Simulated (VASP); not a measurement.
# As (Cmce) in VASP: a series of runs

The runs below take As through single point, relaxation of cell and atoms, with PBEsol.

Everything below comes from runs of VASP 6.6.1. Logs are shortened: lines on timing, memory, paths and dates and some standing lists are left out, and cuts for length are marked.

## Step 1: The cell of the first run

The structure is orthorhombic, space group Cmce (No. 64). Conventional cell: a = 3.730 Å, b = 10.864 Å, c = 4.294 Å, α = 90.00°, β = 90.00°, γ = 90.00°. As (site symmetry m) has 5 As at 2.48 to 3.22 Å within 3.3 Å.

## Step 2: Single point, PBEsol

File INCAR:

```
SYSTEM = As
ALGO = Normal ; EDIFF = 1E-6
ENCUT = 510 ; GGA = PS
GGA_COMPAT = .FALSE. ; ISIF = 2
ISMEAR = 0 ; LASPH = .TRUE.
LCHARG = .FALSE. ; LREAL = .FALSE.
LWAVE = .FALSE. ; NBANDS = 38
NELM = 120 ; PREC = Accurate
SIGMA = 0.1
```

File KPOINTS:

```
k-points
0
G
  12 12 10
  0 0 0
```

File POSCAR:

```
As
1.0
    1.8647883362     -5.4318385673      0.0000000000
    1.8647883362      5.4318385673      0.0000000000
    0.0000000000      0.0000000000      4.2943104945
As
4
Direct
    0.1119467472      0.8880532528      0.9440622236
    0.6119467472      0.3880532528      0.5559377764
    0.8880532528      0.1119467472      0.0559377764
    0.3880532528      0.6119467472      0.4440622236
```

Potentials or basis: VASP PAW PBE potentials, release 64 (As_d).

Command:

```
$ cat potpaw_PBE.64/As_d/POTCAR > POTCAR
$ mpirun -np 1 vasp_std > vasp.out
```

OUTCAR:

```text
SYSTEM = As
   EDIFF = 1E-6
   ENCUT = 510
   GGA = PS
   ISIF = 2
   ISMEAR = 0
   LASPH = .TRUE.
   LREAL = .FALSE.
   NELM = 120
   PREC = Accurate

 ion  position               nearest neighbor table
   1  0.112  0.888  0.944-   3 2.48   2 2.50   2 2.50
   2  0.612  0.388  0.556-   4 2.48   1 2.50   1 2.50
   3  0.888  0.112  0.056-   1 2.48   4 2.50   4 2.50
   4  0.388  0.612  0.444-   2 2.48   3 2.50   3 2.50

  LATTYP: Found a base centered orthorhombic cell.
 ALAT       =     3.7295766724
 B/A-ratio  =     2.9128445636
 C/A-ratio  =     1.1514203546

  Lattice vectors:

 A1 = (   1.8647883362,  -5.4318385673,   0.0000000000)
 A2 = (   1.8647883362,   5.4318385673,   0.0000000000)
 A3 = (   0.0000000000,   0.0000000000,   4.2943104945)

Analysis of symmetry for initial positions (statically):
=====================================================================
 Subroutine PRICEL returns:
 Original cell was already a primitive cell.

 Routine SETGRP: Setting up the symmetry group for a
 base centered orthorhombic supercell.

 Subroutine GETGRP returns: Found  8 space group operations
 (whereof  4 operations were pure point group operations)
 out of a pool of  8 trial point group operations.

The static configuration has the point symmetry C_2h.
 The point group associated with its full space group is D_2h.

Analysis of symmetry for dynamics (positions and initial velocities):
=====================================================================
 Subroutine PRICEL returns:
 Original cell was already a primitive cell.

 Routine SETGRP: Setting up the symmetry group for a
 base centered orthorhombic supercell.

 Subroutine GETGRP returns: Found  8 space group operations
 (whereof  4 operations were pure point group operations)
 out of a pool of  8 trial point group operations.

The dynamic configuration has the point symmetry C_2h.
 The point group associated with its full space group is D_2h.

 Subroutine INISYM returns: Found  8 space group operations
 (whereof  4 operations are pure point group operations),
 and found     1 'primitive' translations

----------------------------------------------------------------------------------------

                                     Primitive cell

  volume of cell :      86.9961

  direct lattice vectors                    reciprocal lattice vectors
     1.864788336 -5.431838567  0.000000000     0.268126945 -0.092049864  0.000000000
     1.864788336  5.431838567  0.000000000     0.268126945  0.092049864  0.000000000
     0.000000000  0.000000000  4.294310495     0.000000000  0.000000000  0.232866254

  length of vectors
     5.743022354  5.743022354  4.294310495     0.283487630  0.283487630  0.232866254

  position of ions in fractional coordinates (direct lattice)
     0.111946747  0.888053253  0.944062224
     0.611946747  0.388053253  0.555937776
     0.888053253  0.111946747  0.055937776
     0.388053253  0.611946747  0.444062224

  ion indices of the primitive-cell ions
   primitive index   ion index
                 1           1
                 2           2
                 3           3
                 4           4

----------------------------------------------------------------------------------------

 KPOINTS: k-points

Automatic generation of k-mesh.
 Grid dimensions read from file:
 generate k-points for:   12   12   10

 Generating k-lattice:

  Cartesian coordinates                     Fractional coordinates (reciprocal lattice)
     0.022343912 -0.007670822  0.000000000     0.083333333  0.000000000  0.000000000
     0.022343912  0.007670822  0.000000000     0.000000000  0.083333333  0.000000000
     0.000000000  0.000000000  0.023286625     0.000000000  0.000000000  0.100000000

  Length of vectors
     0.023623969  0.023623969  0.023286625

  Shift w.r.t. Gamma in fractional coordinates (k-lattice)
     0.000000000  0.000000000  0.000000000

 Subroutine IBZKPT returns following result:
 ===========================================

 Found    258 irreducible k-points:

 Following reciprocal coordinates:
            Coordinates               Weight
  0.000000  0.000000  0.000000      1.000000
  0.083333  0.000000  0.000000      4.000000
  0.166667 -0.000000  0.000000      4.000000
  0.250000  0.000000  0.000000      4.000000
  0.333333  0.000000  0.000000      4.000000
  0.416667  0.000000  0.000000      4.000000
[... 16 lines left out ...]
  0.500000  0.166667  0.000000      4.000000
 -0.416667  0.166667  0.000000      4.000000
 [... further k-points ...]
   k-points           NKPTS =    258   k-points in BZ     NKDIM =    258   number of bands    NBANDS=     38
   number of dos      NEDOS =    301   number of ions     NIONS =      4
   total plane-waves  NPLWV =  56448
   dimension x,y,z NGX =    42 NGY =   42 NGZ =   32
   dimension x,y,z NGXF=    84 NGYF=   84 NGZF=   64
   ions per type =               4
   NGX,Y,Z   is equivalent  to a cutoff of  12.16, 12.16, 12.39 a.u.
   NGXF,Y,Z  is equivalent  to a cutoff of  24.32, 24.32, 24.78 a.u.
 SYSTEM =  As
   PREC   = accura    normal or accurate (medium, high low for compatibility)
   ISTART =      0    job   : 0-new  1-cont  2-samecut
   ICHARG =      2    charge: 1-file 2-atom 10-const
   ISPIN  =      1    spin polarized calculation?
   LNONCOLLINEAR =      F non collinear calculations
   LSORBIT =      F    spin-orbit coupling
   LASPH  =      T    aspherical Exc in radial PAW
   ENCUT  =  510.0 eV  37.48 Ry    6.12 a.u.  10.58 10.58  7.91*2*pi/ulx,y,z
   NELM   =    120;   NELMIN=  2; NELMDL= -5     # of ELM steps
   EDIFF  = 0.1E-05   stopping-criterion for ELM
   LREAL  =      F    real-space projection
   EDIFFG = 0.1E-04   stopping-criterion for IOM
   NSW    =      0    number of steps for IOM
   IBRION =     -1    ionic relax: 0-MD 1-quasi-New 2-CG
   NFREE  =      0    steps in history (QN), initial steepest desc. (CG)
   ISIF   =      2    stress and relaxation
   ISYM   =      2    0-nonsym 1-usesym 2-fastsym
   POTIM  = 0.5000    time-step for ionic-motion
   TEBEG  =    0.0;   TEEND  =   0.0 temperature during run
   PSTRESS=    0.0 pullay stress
   NELECT =      60.0000    total number of electrons
   NUPDOWN=      -1.0000    fix difference up-down
   EMIN   =  10.00;   EMAX   =-10.00  energy-range for DOS
   EFERMI =   0.00;   METHOD = LEGACY
   ISMEAR =     0;   SIGMA  =   0.10  broadening in eV -4-tet -1-fermi 0-gaus
   EFERMI_NEDOS =   21; number of points for ismear=-14 and -15
   IALGO  =     38    algorithm
   IMIX   =      4    mixing-type and parameters
     AMIX     =   0.40;   BMIX     =  1.00
     AMIX_MAG =   1.60;   BMIX_MAG =  1.00
  volume/ion in A,a.u.               =      21.75       146.77
  Fermi-wavevector in a.u.,A,eV,Ry     =   1.446412  2.733322 28.464847  2.092107
  Thomas-Fermi vector in A             =   2.564483
   LORBIT       =      0    0 simple, 1 ext, 2 COOP (PROOUT), +10 PAW based schemes
   GGA     = PS    functional components
   LHFCALC =     F    Hartree Fock is set to
   AEXX    =    0.0000 exact exchange contribution
   IVDW    =     0    specifies the selected vdW correction
   LEPSILON=     F    determine dielectric tensor
   LRPA    =     F    only Hartree local field effects (RPA)
 non-spin polarized calculation
 Gauss-broadening in eV      SIGMA  =   0.10
  energy-cutoff  :      510.00
  volume of cell :       87.00
 maximum number of plane-waves:      2298
   NGX = 21   NGY = 21   NGZ = 15

 number of electron      60.0000039 magnetization

 Free energy of the ion-electron system (eV)
  ---------------------------------------------------
  ext. energy  EPLUGINS =         0.00000000
  ---------------------------------------------------
  free energy    TOTEN  =       -20.32700698 eV

  energy without entropy =      -20.32570600  energy(sigma->0) =      -20.32635649

 E-fermi :   3.2832     XC(G=0): -10.7974

 val. band max:        3.2742288273   @ k =  -0.4167   0.4167   0.0000
 cond. band min:       3.2944639407   @ k =   0.5000   0.4167   0.1000
 fundamental gap:      0.0202351133
 Fermi energy:         3.2832138580

 k-point     1 :       0.0000    0.0000    0.0000
  band No.  band energies     occupation
      1     -32.6620      2.00000
      2     -32.6603      2.00000
      3     -32.6415      2.00000
      4     -32.6147      2.00000
      5     -32.6097      2.00000
      6     -32.5812      2.00000
[... 30 lines left out ...]
     37      10.1747      0.00000
     38      10.3123      0.00000

 k-point     2 :       0.0833    0.0000    0.0000
  band No.  band energies     occupation
      1     -32.6610      2.00000
      2     -32.6585      2.00000
      3     -32.6412      2.00000
      4     -32.6134      2.00000
      5     -32.6084      2.00000
      6     -32.5830      2.00000
[... 30 lines left out ...]
     37       9.5268      0.00000
     38      10.3168      0.00000

 k-point     3 :       0.1667   -0.0000    0.0000
  band No.  band energies     occupation
      1     -32.6579      2.00000
      2     -32.6532      2.00000
      3     -32.6405      2.00000
      4     -32.6099      2.00000
      5     -32.6048      2.00000
      6     -32.5843      2.00000
[... 30 lines left out ...]
     37       8.7164      0.00000
     38      10.2732      0.00000

 k-point     4 :       0.2500    0.0000    0.0000
  band No.  band energies     occupation
      1     -32.6534      2.00000
      2     -32.6448      2.00000
      3     -32.6395      2.00000
      4     -32.6056      2.00000
      5     -32.5995      2.00000
      6     -32.5836      2.00000
[... 30 lines left out ...]
     37       9.0996      0.00000
     38      10.2955      0.00000
[... 703 lines left out ...]
      4     -32.5988      2.00000
      5     -32.5916      2.00000
      6     -32.5887      2.00000
[... 30 lines left out ...]
     37      11.2168      0.00000
     38      11.3330      0.00000

 k-point    23 :       0.5000    0.1667    0.0000
  band No.  band energies     occupation
      1     -32.6481      2.00000
      2     -32.6385      2.00000
      3     -32.6336      2.00000
      4     -32.6024      2.00000
      5     -32.5940      2.00000
      6     -32.5823      2.00000
[... 30 lines left out ...]
     37      10.2794      0.00000
     38      11.1515      0.00000

 k-point    24 :      -0.4167    0.1667    0.0000
  band No.  band energies     occupation
      1     -32.6533      2.00000
      2     -32.6449      2.00000
      3     -32.6394      2.00000
      4     -32.6061      2.00000
      5     -32.5998      2.00000
      6     -32.5840      2.00000
[... 30 lines left out ...]
     37       8.9269      0.00000
     38      10.3883      0.00000

 [... further k-points ...]

------------------------ aborting loop because EDIFF is reached ----------------------------------------

  FORCE on cell =-STRESS in cart. coord.  units (eV):
  Direction    XX          YY          ZZ          XY          YZ          ZX
  --------------------------------------------------------------------------------------
  -------------------------------------------------------------------------------------
  Total        0.0342369      0.0865373      0.0717669      0.0000000      0.0000000      0.0000000
  in kB        0.6305295      1.5937277      1.3217068      0.0000000      0.0000000      0.0000000
  external PRESSURE =       1.1819880 kB  Pullay stress =       0.0000000 kB

 VOLUME and BASIS-vectors are now :
 -----------------------------------------------------------------------------
  energy-cutoff  :      510.00
  volume of cell :       87.00
      direct lattice vectors                 reciprocal lattice vectors
     1.864788336 -5.431838567  0.000000000     0.268126945 -0.092049864  0.000000000
     1.864788336  5.431838567  0.000000000     0.268126945  0.092049864  0.000000000
     0.000000000  0.000000000  4.294310495     0.000000000  0.000000000  0.232866254

 POSITION                                       TOTAL-FORCE (eV/Angst)
 -----------------------------------------------------------------------------------
      1.86479      4.21569      4.05410         0.000000     -0.007543      0.002381
      1.86479     -1.21615      2.38737         0.000000     -0.007543     -0.002381
      1.86479     -4.21569      0.24021         0.000000      0.007543     -0.002381
      1.86479      1.21615      1.90694         0.000000      0.007543      0.002381
 -----------------------------------------------------------------------------------
    total drift:                                0.000000     -0.000000      0.000000

  FREE ENERGIE OF THE ION-ELECTRON SYSTEM (eV)
  ---------------------------------------------------
  free  energy   TOTEN  =       -20.3270069807 eV

  energy  without entropy=      -20.3257060008  energy(sigma->0) =      -20.32635649
```

Wall time 7.2 min (1 thread of Intel Xeon Platinum 8488C (Sapphire Rapids), shared host); peak memory 0.65 GiB.

What came out:

| Quantity | Value |
| --- | --- |
| Free energy | -20.3270 eV |
| Pressure | 0.1 GPa |
| Largest force | 0.008 eV/Å |
| Band gap on the k mesh | zero (bands 30 and 31 overlap by 0.41 eV) |

Forces in eV/Å, atoms in the order of the input:
```
As   0.000 -0.008  0.002
As   0.000 -0.008 -0.002
As   0.000  0.008 -0.002
As   0.000  0.008  0.002
```

Caveat: the PAW data sets were made with another functional, which shifts forces and pressure a little.

## Step 3: Relaxation of cell and atoms, PBEsol

This run uses another cell than the first one, of 21.54 Å³/atom.

File INCAR:

```
ALGO = Normal
EDIFF = 1E-7
EDIFFG = -0.01
ENCUT = 500
GGA = PS
GGA_COMPAT = False
IBRION = 2
ISIF = 3
ISMEAR = 0
LASPH = True
LCHARG = False
LREAL = False
LWAVE = False
NELM = 120
NELMIN = 4
NSW = 80
PREC = Accurate
SIGMA = 0.01
```

File KPOINTS:

```
k-points
0
Gamma
  10 10 8
```

File POSCAR:

```
As
1.0
    1.8946056482     -5.4380063624      0.0000000000
    1.8946056482      5.4380063624      0.0000000000
    0.0000000000      0.0000000000      4.1819198143
As
4
Direct
    0.1120373319      0.8879626681      0.9471446724
    0.6120373319      0.3879626681      0.5528553276
    0.8879626681      0.1120373319      0.0528553276
    0.3879626681      0.6120373319      0.4471446724
```

Potentials or basis: VASP PAW PBE potentials, release 64 (As).

Command:

```
$ cat potpaw_PBE.64/As/POTCAR > POTCAR
$ mpirun -np 1 vasp_std > vasp.out
```

Wall time 24 min (1 thread of Oxide Virtual Turin-like, shared host); peak memory 0.29 GiB.

The run converged. Its results:

- Free energy: -20.2540 eV
- Relaxed volume: 21.71 Å³/atom
- Relaxed cell: a = 5.756 Å, b = 5.756 Å, c = 4.261 Å, α = 90.00°, β = 90.00°, γ = 142.05°
- Space group after relaxing (to 0.1 Å): Cmce (No. 64)
- Energy gained by relaxing: 1.7 meV/atom
- Ionic steps: 15
- Pressure after relaxing: 0.0 GPa
- Largest force after relaxing: 0.007 eV/Å
- Band gap on the k mesh: zero (bands 10 and 11 overlap by 0.39 eV)

Forces in eV/Å, atoms in the order of the input:
```
As   0.000 -0.007  0.001
As   0.000 -0.007 -0.001
As   0.000  0.007 -0.001
As   0.000  0.007  0.001
```

Stress tensor (GPa, compression positive):
```
-0.06  0.00  0.00
 0.00  0.02  0.00
 0.00  0.00  0.04
```

Step by step:
```csv
step,energy change (eV),largest force (eV/Å),pressure (GPa),volume (Å³)
1,0.0000,0.0842,0.34,86.17
2,-0.0033,0.0271,-0.35,86.73
3,-0.0033,0.0413,-0.43,86.81
4,-0.0057,0.0374,-0.11,86.46
5,-0.0059,0.0401,0.01,86.32
6,-0.0061,0.0150,0.08,86.34
7,-0.0062,0.0010,0.13,86.35
8,-0.0064,0.0082,0.02,86.53
9,-0.0064,0.0225,-0.19,86.92
10,-0.0064,0.0175,-0.10,86.76
11,-0.0065,0.0108,-0.08,86.81
12,-0.0066,0.0096,-0.06,86.85
13,-0.0065,0.0217,-0.01,86.94
14,-0.0066,0.0114,-0.04,86.88
15,-0.0066,0.0073,0.00,86.84
```

Final structure:
```
As
1.0
     1.87190   -5.44351    0.00000
     1.87190    5.44351    0.00000
     0.00000    0.00000    4.26130
As
4
Direct
  0.11227 0.88773 0.94593
  0.61227 0.38773 0.55407
  0.88773 0.11227 0.05407
  0.38773 0.61227 0.44593
```

Levels at points of the mesh, in eV from the Fermi level:
```
           k point  band 6  band 7  band 8  band 9  band 10  band 11  band 12  band 13  band 14
(0.00, 0.00, 0.00)   -4.26   -3.37   -2.29   -2.02    -0.82     1.91     2.41     2.48     3.65
(0.50, 0.00, 0.00)   -3.57   -2.34   -2.34   -2.11    -2.11     0.79     0.79     1.22     1.22
(0.50, 0.50, 0.00)   -4.19   -3.82   -1.75   -1.53    -0.56     0.00     1.94     2.30     3.21
(0.00, 0.00, 0.50)   -4.39   -2.13   -2.13   -0.58    -0.58     0.80     0.80     1.58     1.58
(0.50, 0.00, 0.50)   -5.67   -4.75   -4.75   -1.87    -1.87     1.92     1.92     5.29     5.29
(0.50, 0.50, 0.50)   -2.28   -1.74   -1.74   -1.14    -1.14     1.37     1.37     1.76     1.76
```

Caveat: the PAW data sets were made with another functional, which shifts forces and pressure a little.

The gap in the log of VASP goes by the Fermi energy; the results here count the filled bands.